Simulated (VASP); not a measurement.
# Co (Fm-3m) in VASP: notebook

Runs on Co. Level: r2SCAN. Tasks: single point.

All numbers are computed with VASP 6.6.1; they aren't measurements. Logs are shortened: lines on timing, memory, paths and dates and some standing lists are left out, and cuts for length are marked.

## 1. The cell of the first run

The structure is cubic, space group Fm-3m (No. 225). The conventional cell has a = 3.369 Å, b = 3.369 Å, c = 3.369 Å, α = 90.00°, β = 90.00°, γ = 90.00°. Co (site symmetry m-3m) has 12 Co at 2.38 Å within 3.1 Å.

This isn't the form of Co at room conditions, which is hcp.

## 2. Single point, r2SCAN (9.56 Å³/atom)

POSCAR

```
Co
1.0
    0.0000000000      1.6843299404      1.6843299404
    1.6843299404      0.0000000000      1.6843299404
    1.6843299404      1.6843299404      0.0000000000
Co
1
Direct
    0.0000000000      0.0000000000      0.0000000000
```

INCAR.step1

```
PREC = Accurate ; ENCUT = 520
ISMEAR = -1 ; SIGMA = 0.1
LREAL = F ; LASPH = T
NELM = 80 ; NBANDS = 10
GGA = PE ; ALGO = Normal
EDIFF = 1E-4 ; LWAVE = T
LCHARG = F
```

INCAR.step2

```
PREC = Accurate ; ENCUT = 520
EDIFF = 1E-6 ; ISMEAR = -1
SIGMA = 0.1 ; LREAL = F
LASPH = T ; NELM = 80
ALGO = Normal ; ISIF = 2
LWAVE = F ; LCHARG = F
METAGGA = R2SCAN ; LMIXTAU = T
NBANDS = 10 ; ISTART = 1
```

KPOINTS

```
Automatic mesh
0
Gamma
  18 18 18
```

Potentials or basis: VASP PAW PBE potentials, release 64 (Co).

On the command line:

```sh
$ cat potpaw_PBE.64/Co/POTCAR > POTCAR
$ cp INCAR.step1 INCAR
$ mpirun -np 1 vasp_std > vasp.out
$ cp INCAR.step2 INCAR
$ mpirun -np 1 vasp_std > vasp.out
```

OUTCAR:

```text
PREC = Accurate
   ENCUT = 520
   EDIFF = 1E-6
   ISMEAR = -1
   LREAL = F
   LASPH = T
   NELM = 80
   ISIF = 2
   METAGGA = R2SCAN
   ISTART = 1

 ion  position               nearest neighbor table
   1  0.000  0.000  0.000-

  LATTYP: Found a face centered cubic cell.
 ALAT       =     3.3686598808

  Lattice vectors:

 A1 = (   0.0000000000,   1.6843299404,   1.6843299404)
 A2 = (   1.6843299404,   0.0000000000,   1.6843299404)
 A3 = (   1.6843299404,   1.6843299404,   0.0000000000)

Analysis of symmetry for initial positions (statically):
=====================================================================
 Subroutine PRICEL returns:
 Original cell was already a primitive cell.

 Routine SETGRP: Setting up the symmetry group for a
 face centered cubic supercell.

 Subroutine GETGRP returns: Found 48 space group operations
 (whereof 48 operations were pure point group operations)
 out of a pool of 48 trial point group operations.

The static configuration has the point symmetry O_h .

Analysis of symmetry for dynamics (positions and initial velocities):
=====================================================================
 Subroutine PRICEL returns:
 Original cell was already a primitive cell.

 Routine SETGRP: Setting up the symmetry group for a
 face centered cubic supercell.

 Subroutine GETGRP returns: Found 48 space group operations
 (whereof 48 operations were pure point group operations)
 out of a pool of 48 trial point group operations.

The dynamic configuration has the point symmetry O_h .

 Subroutine INISYM returns: Found 48 space group operations
 (whereof 48 operations are pure point group operations),
 and found     1 'primitive' translations

----------------------------------------------------------------------------------------

                                     Primitive cell

  volume of cell :       9.5568

  direct lattice vectors                    reciprocal lattice vectors
     0.000000000  1.684329940  1.684329940    -0.296853952  0.296853952  0.296853952
     1.684329940  0.000000000  1.684329940     0.296853952 -0.296853952  0.296853952
     1.684329940  1.684329940  0.000000000     0.296853952  0.296853952 -0.296853952

  length of vectors
     2.382002245  2.382002245  2.382002245     0.514166128  0.514166128  0.514166128

  position of ions in fractional coordinates (direct lattice)
     0.000000000  0.000000000  0.000000000

  ion indices of the primitive-cell ions
   primitive index   ion index
                 1           1

----------------------------------------------------------------------------------------

 KPOINTS: Automatic mesh

Automatic generation of k-mesh.
 Grid dimensions read from file:
 generate k-points for:   18   18   18

 Generating k-lattice:

  Cartesian coordinates                     Fractional coordinates (reciprocal lattice)
    -0.016491886  0.016491886  0.016491886     0.055555556  0.000000000  0.000000000
     0.016491886 -0.016491886  0.016491886     0.000000000  0.055555556  0.000000000
     0.016491886  0.016491886 -0.016491886     0.000000000  0.000000000  0.055555556

  Length of vectors
     0.028564785  0.028564785  0.028564785

  Shift w.r.t. Gamma in fractional coordinates (k-lattice)
     0.000000000  0.000000000  0.000000000

 Subroutine IBZKPT returns following result:
 ===========================================

 Found    195 irreducible k-points:

 Following reciprocal coordinates:
            Coordinates               Weight
  0.000000  0.000000  0.000000      1.000000
  0.055556  0.000000  0.000000      8.000000
  0.111111  0.000000  0.000000      8.000000
  0.166667  0.000000  0.000000      8.000000
  0.222222  0.000000  0.000000      8.000000
  0.277778  0.000000  0.000000      8.000000
[... 16 lines left out ...]
 -0.277778  0.055556  0.000000     24.000000
 -0.222222  0.055556  0.000000     24.000000
 [... further k-points ...]
   k-points           NKPTS =    195   k-points in BZ     NKDIM =    195   number of bands    NBANDS=     10
   number of dos      NEDOS =    301   number of ions     NIONS =      1
   total plane-waves  NPLWV =   5832
   dimension x,y,z NGX =    18 NGY =   18 NGZ =   18
   dimension x,y,z NGXF=    36 NGYF=   36 NGZF=   36
   ions per type =               1
   NGX,Y,Z   is equivalent  to a cutoff of  12.56, 12.56, 12.56 a.u.
   NGXF,Y,Z  is equivalent  to a cutoff of  25.13, 25.13, 25.13 a.u.
 SYSTEM =  unknown system
   PREC   = accura    normal or accurate (medium, high low for compatibility)
   ISTART =      1    job   : 0-new  1-cont  2-samecut
   ICHARG =      0    charge: 1-file 2-atom 10-const
   ISPIN  =      1    spin polarized calculation?
   LNONCOLLINEAR =      F non collinear calculations
   LSORBIT =      F    spin-orbit coupling
   LASPH  =      T    aspherical Exc in radial PAW
   ENCUT  =  520.0 eV  38.22 Ry    6.18 a.u.   4.43  4.43  4.43*2*pi/ulx,y,z
   NELM   =     80;   NELMIN=  2; NELMDL=  0     # of ELM steps
   EDIFF  = 0.1E-05   stopping-criterion for ELM
   LREAL  =      F    real-space projection
   EDIFFG = 0.1E-04   stopping-criterion for IOM
   NSW    =      0    number of steps for IOM
   IBRION =     -1    ionic relax: 0-MD 1-quasi-New 2-CG
   NFREE  =      0    steps in history (QN), initial steepest desc. (CG)
   ISIF   =      2    stress and relaxation
   ISYM   =      2    0-nonsym 1-usesym 2-fastsym
   POTIM  = 0.5000    time-step for ionic-motion
   TEBEG  =    0.0;   TEEND  =   0.0 temperature during run
   PSTRESS=    0.0 pullay stress
   NELECT =       9.0000    total number of electrons
   NUPDOWN=      -1.0000    fix difference up-down
   EMIN   =  10.00;   EMAX   =-10.00  energy-range for DOS
   EFERMI =   0.00;   METHOD = LEGACY
   ISMEAR =    -1;   SIGMA  =   0.10  broadening in eV -4-tet -1-fermi 0-gaus
   EFERMI_NEDOS =   21; number of points for ismear=-14 and -15
   IALGO  =     38    algorithm
   IMIX   =      4    mixing-type and parameters
     AMIX     =   0.40;   BMIX     =  1.00
     AMIX_MAG =   1.60;   BMIX_MAG =  1.00
  volume/ion in A,a.u.               =       9.56        64.49
  Fermi-wavevector in a.u.,A,eV,Ry     =   1.604668  3.032383 35.034445  2.574959
  Thomas-Fermi vector in A             =   2.701136
   LORBIT       =      0    0 simple, 1 ext, 2 COOP (PROOUT), +10 PAW based schemes
   METAGGA = R2SCAN    functional components
   LHFCALC =     F    Hartree Fock is set to
   AEXX    =    0.0000 exact exchange contribution
   IVDW    =     0    specifies the selected vdW correction
   LEPSILON=     F    determine dielectric tensor
   LRPA    =     F    only Hartree local field effects (RPA)
 non-spin polarized calculation
  energy-cutoff  :      520.00
  volume of cell :        9.56
 maximum number of plane-waves:       271
 NGX is ok and might be reduce to    18
   NGX =  9   NGY =  9   NGZ =  9

 number of electron       9.0000006 magnetization

 Free energy of the ion-electron system (eV)
  ---------------------------------------------------
  ext. energy  EPLUGINS =         0.00000000
  ---------------------------------------------------
  free energy    TOTEN  =       -12.75699561 eV

  energy without entropy =      -12.69488872  energy(sigma->0) =      -12.72594217

 E-fermi :  11.9085     XC(G=0): -15.5013

 val. band max:       11.9066397811   @ k =  -0.3333   0.2222   0.0556
 cond. band min:      11.9089551361   @ k =   0.3333   0.1111   0.0000
 fundamental gap:      0.0023153550
 Fermi energy:        11.9084863737

 k-point     1 :       0.0000    0.0000    0.0000
  band No.  band energies     occupation
      1       1.8698      2.00000
      2       9.7616      2.00000
      3       9.7616      2.00000
      4       9.7616      2.00000
      5      11.1958      1.99840
      6      11.1958      1.99840
      7      37.0996      0.00000
      8      43.0855      0.00000
      9      43.0855      0.00000
     10      43.0856      0.00000

 k-point     2 :       0.0556    0.0000    0.0000
  band No.  band energies     occupation
      1       2.0113      2.00000
      2       9.7114      2.00000
      3       9.8002      2.00000
      4       9.8002      2.00000
      5      11.1777      1.99866
      6      11.1777      1.99866
      7      36.9048      0.00000
      8      41.3463      0.00000
      9      42.8751      0.00000
     10      42.8751      0.00000

 k-point     3 :       0.1111    0.0000    0.0000
  band No.  band energies     occupation
      1       2.4278      2.00000
      2       9.5751      2.00000
      3       9.8992      2.00000
      4       9.8992      2.00000
      5      11.1405      1.99908
      6      11.1405      1.99908
      7      35.8171      0.00000
      8      39.3225      0.00000
      9      42.4247      0.00000
     10      42.4248      0.00000

 k-point     4 :       0.1667    0.0000    0.0000
  band No.  band energies     occupation
      1       3.0923      2.00000
      2       9.3951      2.00000
      3      10.0027      2.00000
      4      10.0027      2.00000
      5      11.1396      1.99908
      6      11.1396      1.99908
      7      33.3903      0.00000
      8      38.4474      0.00000
      9      41.9567      0.00000
     10      41.9568      0.00000

 k-point     5 :       0.2222    0.0000    0.0000
  band No.  band energies     occupation
      1       3.9478      2.00000
      2       9.2436      2.00000
      3      10.0295      2.00000
      4      10.0295      2.00000
      5      11.2526      1.99717
      6      11.2526      1.99717
      7      30.5204      0.00000
      8      37.8796      0.00000
      9      41.5601      0.00000
     10      41.5602      0.00000

 k-point     6 :       0.2778    0.0000    0.0000
  band No.  band energies     occupation
      1       4.8802      2.00000
      2       9.2375      2.00000
      3       9.9573      2.00000
      4       9.9573      2.00000
      5      11.4911      1.96967
      6      11.4911      1.96967
      7      27.6694      0.00000
      8      37.2570      0.00000
      9      41.2585      0.00000
     10      41.2585      0.00000
[... 183 lines left out ...]
 k-point    21 :      -0.3889    0.0556    0.0000
  band No.  band energies     occupation
      1       6.3569      2.00000
      2       9.6195      2.00000
      3       9.7381      2.00000
      4      10.3284      2.00000
      5      12.0189      0.49784
      6      12.5951      0.00208
      7      22.0007      0.00000
      8      35.3698      0.00000
      9      39.2737      0.00000
     10      41.3978      0.00000

 k-point    22 :      -0.3333    0.0556    0.0000
  band No.  band energies     occupation
      1       5.9879      2.00000
      2       9.5997      2.00000
      3       9.7565      2.00000
      4       9.8419      2.00000
      5      11.7221      1.73145
      6      12.2288      0.07810
      7      24.2291      0.00000
      8      35.6760      0.00000
      9      39.5072      0.00000
     10      42.6739      0.00000

 k-point    23 :      -0.2778    0.0556    0.0000
  band No.  band energies     occupation
      1       5.2798      2.00000
      2       9.2070      2.00000
      3       9.8847      2.00000
      4       9.9706      2.00000
      5      11.3935      1.98846
      6      11.8815      1.13401
      7      26.8305      0.00000
      8      36.0874      0.00000
      9      39.9948      0.00000
     10      43.3163      0.00000

 k-point    24 :      -0.2222    0.0556    0.0000
  band No.  band energies     occupation
      1       4.3678      2.00000
      2       9.1501      2.00000
      3       9.9975      2.00000
      4      10.0766      2.00000
      5      11.1103      1.99932
      6      11.5723      1.93295
      7      29.6419      0.00000
      8      36.5650      0.00000
      9      40.6060      0.00000
     10      43.4322      0.00000

 [... further k-points ...]

------------------------ aborting loop because EDIFF is reached ----------------------------------------

  FORCE on cell =-STRESS in cart. coord.  units (eV):
  Direction    XX          YY          ZZ          XY          YZ          ZX
  --------------------------------------------------------------------------------------
  -------------------------------------------------------------------------------------
  Total        0.7628106      0.7628106      0.7628106      0.0000000      0.0000000     -0.0000000
  in kB      127.8838797    127.8838797    127.8838797      0.0000000      0.0000000     -0.0000000
  external PRESSURE =     127.8838797 kB  Pullay stress =       0.0000000 kB

 VOLUME and BASIS-vectors are now :
 -----------------------------------------------------------------------------
  energy-cutoff  :      520.00
  volume of cell :        9.56
      direct lattice vectors                 reciprocal lattice vectors
     0.000000000  1.684329940  1.684329940    -0.296853952  0.296853952  0.296853952
     1.684329940  0.000000000  1.684329940     0.296853952 -0.296853952  0.296853952
     1.684329940  1.684329940  0.000000000     0.296853952  0.296853952 -0.296853952

 POSITION                                       TOTAL-FORCE (eV/Angst)
 -----------------------------------------------------------------------------------
      0.00000      0.00000      0.00000         0.000000      0.000000      0.000000
 -----------------------------------------------------------------------------------
    total drift:                                0.000000     -0.000000      0.000000

  FREE ENERGIE OF THE ION-ELECTRON SYSTEM (eV)
  ---------------------------------------------------
  free  energy   TOTEN  =       -12.7569956127 eV

  energy  without entropy=      -12.6948887206  energy(sigma->0) =      -12.72594217
```

It took 2.1 min on 1 thread of AMD EPYC 7R13, shared host; peak memory 0.11 GiB.

What came out:

* Free energy: -12.7570 eV
* Pressure: 12.8 GPa
* Band gap on the k mesh: zero (an odd number of electrons rules out a gap without spin polarisation)

Levels at points of the mesh, in eV from the Fermi level:
```csv
k point,band 1,band 2,band 3,band 4,band 5,band 6,band 7,band 8
"(0.00, 0.00, 0.00)",-10.04,-2.15,-2.15,-2.15,-0.71,-0.71,25.19,31.18
"(0.50, 0.00, 0.00)",-5.49,-2.30,-2.30,-0.28,0.40,0.40,8.22,23.71
"(0.50, 0.50, 0.00)",-5.60,-4.77,0.30,0.72,0.72,3.03,11.87,17.35
```

Caveat: the cell stands under pressure; the PAW data sets were made with another functional, which shifts forces and pressure a little; the run has no spin polarisation. Spin polarisation is off, so any magnetic state and its effect on volume and gap are missing.

## 3. Single point, r2SCAN (9.95 Å³/atom)

This run uses another cell than the first one, of 9.95 Å³/atom.

POSCAR

```
Co
1.0
    0.0000000000      1.7074058208      1.7074058208
    1.7074058208      0.0000000000      1.7074058208
    1.7074058208      1.7074058208      0.0000000000
Co
1
Direct
    0.0000000000      0.0000000000      0.0000000000
```

INCAR.step1

```
SYSTEM = Co
PREC = Accurate
ENCUT = 520
ISMEAR = -1
SIGMA = 0.1
LREAL = .FALSE.
LASPH = .TRUE.
NELM = 80
NBANDS = 10
GGA = PE
ALGO = Normal
EDIFF = 1E-4
LWAVE = .TRUE.
LCHARG = .FALSE.
```

INCAR.step2

```
SYSTEM = Co
PREC = Accurate
ENCUT = 520
EDIFF = 1E-6
ISMEAR = -1
SIGMA = 0.1
LREAL = .FALSE.
LASPH = .TRUE.
NELM = 80
ALGO = Normal
ISIF = 2
LWAVE = .FALSE.
LCHARG = .TRUE.
METAGGA = R2SCAN
LMIXTAU = .TRUE.
LELF = .TRUE.
LVHAR = .TRUE.
NBANDS = 10
ISTART = 1
```

KPOINTS

```
regular mesh
0
G
  18 18 18
  0 0 0
```

Potentials or basis: VASP PAW PBE potentials, release 64 (Co).

On the command line:

```sh
$ cat potpaw_PBE.64/Co/POTCAR > POTCAR
$ cp INCAR.step1 INCAR
$ mpirun -np 1 vasp_std > vasp.out
$ cp INCAR.step2 INCAR
$ mpirun -np 1 vasp_std > vasp.out
```

It took 2.6 min on 1 thread of AMD EPYC 7R13, shared host; peak memory 0.11 GiB.

The run converged. Its results:

```yaml
Free_energy: -12.7725 eV
Pressure: 0.2 GPa
Band_gap_on_the_k_mesh: zero (an odd number of electrons rules out a gap without spin polarisation)
```

Levels at points of the mesh, in eV from the Fermi level:
| k point | band 1 | band 2 | band 3 | band 4 | band 5 | band 6 | band 7 | band 8 | band 9 |
| --- | --- | --- | --- | --- | --- | --- | --- | --- | --- |
| (0.00, 0.00, 0.00) | -9.75 | -2.02 | -2.02 | -2.02 | -0.67 | -0.67 | 24.87 | 30.53 | 30.53 |
| (0.50, 0.00, 0.00) | -5.22 | -2.16 | -2.16 | -0.23 | 0.38 | 0.38 | 7.85 | 23.41 | 28.19 |
| (0.50, 0.50, 0.00) | -5.28 | -4.48 | 0.28 | 0.68 | 0.68 | 2.96 | 11.44 | 16.91 | 16.91 |

Caveat: the PAW data sets were made with another functional, which shifts forces and pressure a little; the run has no spin polarisation.
